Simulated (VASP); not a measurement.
# AlN (P6_3mc) in VASP: single point with PBE

Aim: the single point of AlN with PBE.

Program: VASP 6.6.1. These are calculated values, not measurements. Logs are shortened: lines on timing, memory, paths and dates and some standing lists are left out, and cuts for length are marked.

**1. The cell of the first run**

Symmetry: P6_3mc, No. 186, hexagonal system. Conventional cell: a = 3.113 Å, b = 3.113 Å, c = 4.981 Å, α = 90.00°, β = 90.00°, γ = 120.00°. Al (site symmetry 3m) has 4 N at 1.89 Å within 2.5 Å. N (site symmetry 3m) has 4 Al at 1.89 Å within 2.5 Å.

**2. Single point, PBE**

The input, INCAR:

```
ALGO     = Normal         # electronic algorithm
EDIFF    = 1E-6           # SCF threshold, eV
ENCUT    = 600            # plane-wave cutoff, eV
GGA      = PE             # functional
GGA_COMPAT= False        
ISIF     = 2              # what is computed and relaxed
ISMEAR   = 0              # smearing method
LASPH    = True           # aspherical terms in the spheres
LCHARG   = False          # write CHGCAR
LREAL    = False          # projectors in reciprocal space
LWAVE    = False          # write WAVECAR
NBANDS   = 16             # bands
NELM     = 120            # most SCF steps
PREC     = Accurate       # precision mode
SIGMA    = 0.01           # smearing width, eV
```

The input, KPOINTS:

```
k-points
0
Gamma
  8 8 5
```

The input, POSCAR:

```
AlN
1.0
    3.1130000000      0.0000000000      0.0000000000
   -1.5565000000      2.6959370820      0.0000000000
    0.0000000000      0.0000000000      4.9810000000
Al N
2 2
Direct
    0.3333333333      0.6666666667      0.0000000000
    0.6666666667      0.3333333333      0.5000000000
    0.3333333333      0.6666666667      0.3800000000
    0.6666666667      0.3333333333      0.8800000000
```

Potentials or basis: VASP PAW PBE potentials, release 64 (Al, N).

Run with:

```console
$ cat potpaw_PBE.64/Al/POTCAR potpaw_PBE.64/N/POTCAR > POTCAR
$ mpirun -np 1 vasp_std > vasp.out
```

OUTCAR:

```text
EDIFF = 1E-6
   ENCUT = 600
   GGA = PE
   ISIF = 2
   ISMEAR = 0
   LASPH = True
   LREAL = False
   NELM = 120
   PREC = Accurate

 ion  position               nearest neighbor table
   1  0.333  0.667  0.000-   3 1.89   4 1.89   4 1.89   4 1.89   2 3.07   2 3.07   2 3.07   2 3.07
                             2 3.07   2 3.07
   2  0.667  0.333  0.500-   4 1.89   3 1.89   3 1.89   3 1.89   1 3.07   1 3.07   1 3.07   1 3.07
                             1 3.07   1 3.07
   3  0.333  0.667  0.380-   1 1.89   2 1.89   2 1.89   2 1.89
   4  0.667  0.333  0.880-   2 1.89   1 1.89   1 1.89   1 1.89

  LATTYP: Found a hexagonal cell.
 ALAT       =     3.1130000000
 C/A-ratio  =     1.6000642467

  Lattice vectors:

 A1 = (   3.1130000000,   0.0000000000,   0.0000000000)
 A2 = (  -1.5565000000,   2.6959370820,   0.0000000000)
 A3 = (   0.0000000000,   0.0000000000,   4.9810000000)

Analysis of symmetry for initial positions (statically):
=====================================================================
 Subroutine PRICEL returns:
 Original cell was already a primitive cell.

 Routine SETGRP: Setting up the symmetry group for a
 hexagonal supercell.

 Subroutine GETGRP returns: Found 12 space group operations
 (whereof  6 operations were pure point group operations)
 out of a pool of 24 trial point group operations.

The static configuration has the point symmetry C_3v.
 The point group associated with its full space group is C_6v.

Analysis of symmetry for dynamics (positions and initial velocities):
=====================================================================
 Subroutine PRICEL returns:
 Original cell was already a primitive cell.

 Routine SETGRP: Setting up the symmetry group for a
 hexagonal supercell.

 Subroutine GETGRP returns: Found 12 space group operations
 (whereof  6 operations were pure point group operations)
 out of a pool of 24 trial point group operations.

The dynamic configuration has the point symmetry C_3v.
 The point group associated with its full space group is C_6v.

 Subroutine INISYM returns: Found 12 space group operations
 (whereof  6 operations are pure point group operations),
 and found     1 'primitive' translations

----------------------------------------------------------------------------------------

                                     Primitive cell

  volume of cell :      41.8028

[... 94 lines left out ...]
   EDIFFG = 0.1E-04   stopping-criterion for IOM
   NSW    =      0    number of steps for IOM
   IBRION =     -1    ionic relax: 0-MD 1-quasi-New 2-CG
   NFREE  =      0    steps in history (QN), initial steepest desc. (CG)
   ISIF   =      2    stress and relaxation
   ISYM   =      2    0-nonsym 1-usesym 2-fastsym
   POTIM  = 0.5000    time-step for ionic-motion
   TEBEG  =    0.0;   TEEND  =   0.0 temperature during run
   PSTRESS=    0.0 pullay stress
   NELECT =      16.0000    total number of electrons
   NUPDOWN=      -1.0000    fix difference up-down
   EMIN   =  10.00;   EMAX   =-10.00  energy-range for DOS
   EFERMI =   0.00;   METHOD = LEGACY
   ISMEAR =     0;   SIGMA  =   0.01  broadening in eV -4-tet -1-fermi 0-gaus
   EFERMI_NEDOS =   21; number of points for ismear=-14 and -15
   IALGO  =     38    algorithm
   IMIX   =      4    mixing-type and parameters
     AMIX     =   0.40;   BMIX     =  1.00
     AMIX_MAG =   1.60;   BMIX_MAG =  1.00
  volume/ion in A,a.u.               =      10.45        70.52
  Fermi-wavevector in a.u.,A,eV,Ry     =   1.188629  2.246183 19.222843  1.412839
  Thomas-Fermi vector in A             =   2.324754
   LORBIT       =      0    0 simple, 1 ext, 2 COOP (PROOUT), +10 PAW based schemes
   GGA     = PE    functional components
   LHFCALC =     F    Hartree Fock is set to
   AEXX    =    0.0000 exact exchange contribution
   IVDW    =     0    specifies the selected vdW correction
   LEPSILON=     F    determine dielectric tensor
   LRPA    =     F    only Hartree local field effects (RPA)
 non-spin polarized calculation
 Gauss-broadening in eV      SIGMA  =   0.01
  energy-cutoff  :      600.00
  volume of cell :       41.80
 maximum number of plane-waves:      1418
 NGX is ok and might be reduce to    28

 number of electron      16.0000000 magnetization

 Free energy of the ion-electron system (eV)
  ---------------------------------------------------
  ext. energy  EPLUGINS =         0.00000000
  ---------------------------------------------------
  free energy    TOTEN  =       -29.77425418 eV

  energy without entropy =      -29.77425418  energy(sigma->0) =      -29.77425418

 E-fermi :   6.1663     XC(G=0): -10.9069

 val. band max:        6.1213067388   @ k =   0.0000   0.0000   0.0000
 cond. band min:      10.3450751059   @ k =   0.0000   0.0000   0.0000
 fundamental gap:      4.2237683672
 Fermi energy:         6.1663397471

 k-point     1 :       0.0000    0.0000    0.0000
  band No.  band energies     occupation
      1      -9.0382      2.00000
      2      -6.8899      2.00000
      3       0.1482      2.00000
      4       5.2896      2.00000
      5       5.2896      2.00000
      6       5.9417      2.00000
[... 433 lines left out ...]
      3       0.9044      2.00000
      4       1.3029      2.00000
      5       4.1111      2.00000
      6       4.6068      2.00000
[... 8 lines left out ...]
     15      18.7486      0.00000
     16      19.9396      0.00000

 [... further k-points ...]

------------------------ aborting loop because EDIFF is reached ----------------------------------------

  FORCE on cell =-STRESS in cart. coord.  units (eV):
  Direction    XX          YY          ZZ          XY          YZ          ZX
  --------------------------------------------------------------------------------------
  -------------------------------------------------------------------------------------
  Total        0.7286314      0.7286314      1.1601597      0.0000000      0.0000000     -0.0000000
  in kB       27.9262785     27.9262785     44.4654768      0.0000000      0.0000000     -0.0000000
  external PRESSURE =      33.4393446 kB  Pullay stress =       0.0000000 kB

 VOLUME and BASIS-vectors are now :
 -----------------------------------------------------------------------------
  energy-cutoff  :      600.00
  volume of cell :       41.80
      direct lattice vectors                 reciprocal lattice vectors
     3.113000000  0.000000000  0.000000000     0.321233537  0.185464269  0.000000000
    -1.556500000  2.695937082  0.000000000     0.000000000  0.370928538  0.000000000
     0.000000000  0.000000000  4.981000000     0.000000000  0.000000000  0.200762899

 POSITION                                       TOTAL-FORCE (eV/Angst)
 -----------------------------------------------------------------------------------
     -0.00000      1.79729      0.00000         0.000000      0.000000     -0.129052
      1.55650      0.89865      2.49050        -0.000000      0.000000     -0.129052
     -0.00000      1.79729      1.89278        -0.000000      0.000000      0.129052
      1.55650      0.89865      4.38328         0.000000     -0.000000      0.129052
 -----------------------------------------------------------------------------------
    total drift:                               -0.000000      0.000000      0.000397

  FREE ENERGIE OF THE ION-ELECTRON SYSTEM (eV)
  ---------------------------------------------------
  free  energy   TOTEN  =       -29.7742541797 eV

  energy  without entropy=      -29.7742541797  energy(sigma->0) =      -29.77425418
```

OSZICAR:

```text
N       E                     dE             d eps       ncg     rms          rms(c)
DAV:   1     0.493901795364E+02    0.49390E+02   -0.79746E+03   960   0.101E+03
DAV:   2    -0.304572030377E+02   -0.79847E+02   -0.72840E+02  1360   0.208E+02
DAV:   3    -0.344963411449E+02   -0.40391E+01   -0.40285E+01  1216   0.494E+01
DAV:   4    -0.345215532213E+02   -0.25212E-01   -0.25211E-01  1200   0.423E+00
DAV:   5    -0.345218781663E+02   -0.32495E-03   -0.32494E-03  1240   0.478E-01    0.122E+01
DAV:   6    -0.297576527391E+02    0.47642E+01   -0.10649E+01  1192   0.249E+01    0.413E+00
DAV:   7    -0.297861884214E+02   -0.28536E-01   -0.72552E-01  1056   0.603E+00    0.293E+00
DAV:   8    -0.297787977729E+02    0.73906E-02   -0.61039E-02  1080   0.241E+00    0.574E-01
DAV:   9    -0.297737233079E+02    0.50745E-02   -0.11894E-02  1312   0.830E-01    0.246E-01
DAV:  10    -0.297743598228E+02   -0.63651E-03   -0.25060E-03  1048   0.317E-01    0.140E-01
DAV:  11    -0.297742505951E+02    0.10923E-03   -0.24570E-04  1152   0.126E-01    0.324E-02
DAV:  12    -0.297742542523E+02   -0.36572E-05   -0.14118E-05  1136   0.293E-02    0.808E-03
DAV:  13    -0.297742541797E+02    0.72538E-07   -0.56368E-06  1128   0.196E-02
   1 F= -.29774254E+02 E0= -.29774254E+02  d E =-.274729E-13
```

stdout:

```text
POSCAR found type information on POSCAR AlN
 POSCAR found :  2 types and       4 ions
 scaLAPACK will be used
 LDA part: xc-table for (Slater+PW92), standard interpolation
 POSCAR, INCAR and KPOINTS ok, starting setup
 FFT: planning ... GRIDC
 FFT: planning ... GRID_SOFT
 FFT: planning ... GRID
 WAVECAR not read
 entering main loop
```

It took 20 s on 1 thread of Intel Xeon 8481C, shared host; peak memory 0.18 GiB.

What came out:

- Free energy: -29.7743 eV
- Pressure: 3.3 GPa
- Largest force: 0.129 eV/Å
- Band gap on the k mesh: 4.22 eV

Forces in eV/Å, atoms in the order of the input:
```
Al   0.000  0.000 -0.129
Al   0.000  0.000 -0.129
N    0.000  0.000  0.129
N    0.000  0.000  0.129
```

Caveat: the cell stands under pressure.
